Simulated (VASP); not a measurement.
Se, 3 atoms in the cell. It takes space group P3_121 (No. 152, trigonal). The conventional cell has a = 3.570 Å, b = 3.570 Å, c = 5.139 Å, α = 90.00°, β = 90.00°, γ = 120.00°. Within 3.3 Å of Se (site symmetry 2) lie 6 Se at 2.47 to 2.80 Å. 

| Property | Result |
| --- | --- |
| Program | VASP 6.6.1 |
| Task | vibrations by perturbation theory |
| Functional | PBEsol |
| Potentials or basis | VASP PAW PBE potentials, release 64 (Se) |
| Cutoff | 500 eV |
| k mesh | 6 × 6 × 6 |
| Occupations | gaussian, width 0.01 eV |
| Spin | no spin polarisation |
| Dipole correction | no |
| Further INCAR settings | ALGO = Normal; EDIFF = 1e-08; IBRION = 8; NSW = 1 |

Potentials or basis: VASP PAW PBE potentials, release 64 (Se).

The run is started by

```console
$ cat potpaw_PBE.64/Se/POTCAR > POTCAR
$ mpirun -np 1 vasp_std > vasp.out
```

Hardware: 1 thread of Intel(R) Xeon(R) Processor (Emerald Rapids), with other jobs on the host.

**Question.** How long does it take, and how much memory?

**Answer.** It took 4.5 min on 1 thread of Intel(R) Xeon(R) Processor (Emerald Rapids), on a shared host, peak memory 0.3 GiB. Counts: scf iterations 49, k points 34.
